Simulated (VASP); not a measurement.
YSi11O23 (a cell with a defect): single point with PBE

System: YSi11O23 (a cell with a defect).

```
Si O Y
1.0
    -2.51041    4.34816    5.50927
     5.02082    0.00000    5.50927
     5.02082    8.69631    0.00000
Si O Y
11 23 1
Direct
  0.43490 0.90510 0.03456
  0.87485 0.44468 0.28976
  0.01499 0.03036 0.24801
  0.49540 0.49646 0.00880
  0.87724 0.68653 0.50463
  0.60634 0.07203 0.19312
  0.43078 0.85991 0.52739
  0.92450 0.41042 0.80535
  0.02091 0.99141 0.73988
  0.09746 0.57835 0.96231
  0.62415 0.01157 0.68438
  0.87238 0.53610 0.42201
  0.59453 0.95223 0.08868
  0.01910 0.83004 0.38851
  0.49462 0.30077 0.14467
  0.21559 0.01121 0.11626
  0.65438 0.47032 0.29135
  0.51251 0.19861 0.58707
  0.83345 0.05197 0.18349
  0.43934 0.67241 0.08806
  0.99113 0.21081 0.31499
  0.48600 0.99895 0.36315
  0.00257 0.56037 0.13627
  0.05186 0.42397 0.90193
  0.64799 0.82424 0.58754
  0.01987 0.80418 0.87892
  0.23800 0.98218 0.62343
  0.69698 0.49215 0.87974
  0.33399 0.52620 0.92468
  0.85283 0.99647 0.66537
  0.41107 0.65046 0.54014
  0.96636 0.19024 0.79198
  0.49730 0.95990 0.85404
  0.98328 0.55413 0.63624
  0.39423 0.45061 0.44503
```

| Property | Result |
| --- | --- |
| Program | VASP 6.6.1 |
| Task | single point |
| Functional | PBE |
| Potentials or basis | VASP PAW PBE potentials, release 64 (Si, O, Y_sv) |
| Cutoff | 520 eV |
| k mesh | 1 × 1 × 1, shifted |
| Occupations | fermi-dirac, width 0.01 eV |
| Spin | no spin polarisation |
| Dipole correction | no |
| Charge | 1 |
| Further INCAR settings | LREAL = Auto; ALGO = Normal; EDIFF = 1e-06; NBANDS = 120; NELECT = 192.0 |

```yaml
Largest_force: 0.103 eV/Å
```

Forces in eV/Å, atoms in the order of the input:
```
Si   0.009 -0.026  0.010
Si   0.001  0.079  0.066
Si  -0.033  0.014  0.013
Si  -0.009  0.009  0.006
Si   0.005  0.021 -0.002
Si   0.006  0.011  0.010
Si   0.063  0.002  0.052
Si  -0.041 -0.004  0.005
Si   0.022 -0.005  0.027
Si   0.006 -0.013 -0.002
Si  -0.031  0.040 -0.016
O   -0.032 -0.033 -0.012
O    0.006 -0.003 -0.003
O    0.005 -0.026  0.026
O   -0.017 -0.011  0.003
O   -0.010  0.006 -0.005
O    0.019 -0.047 -0.033
O    0.038 -0.076  0.020
O    0.017  0.006 -0.018
O   -0.005  0.005 -0.004
O    0.016 -0.006  0.006
O   -0.012  0.006  0.007
O   -0.001  0.004 -0.012
O    0.019  0.000  0.008
O    0.003 -0.011  0.011
O   -0.024  0.004 -0.007
O   -0.006  0.006 -0.015
O    0.015  0.007 -0.014
O    0.008  0.010 -0.001
O   -0.001  0.013 -0.002
O   -0.055 -0.007 -0.065
O   -0.006 -0.015  0.005
O   -0.006  0.015 -0.003
O    0.006  0.037 -0.021
Y    0.025 -0.013 -0.040
```

Levels at points of the mesh, in eV from the Fermi level:
```csv
k point,band 94,band 95,band 96,band 97,band 98,band 99
"(0.25, 0.25, 0.25)",-0.78,-0.52,-0.31,4.49,5.53,5.94
```

It took 2.6 min on 1 thread of Intel Xeon 8259CL, on a shared host, peak memory 0.55 GiB.

Caveat: the k points lie up to 0.92 Å⁻¹ apart, too coarse for converged energies, forces and pressures; the cell carries a net charge on a neutralising background, which shifts energy and pressure; the cell is charged against a uniform background, so pressure and absolute levels hang on convention.
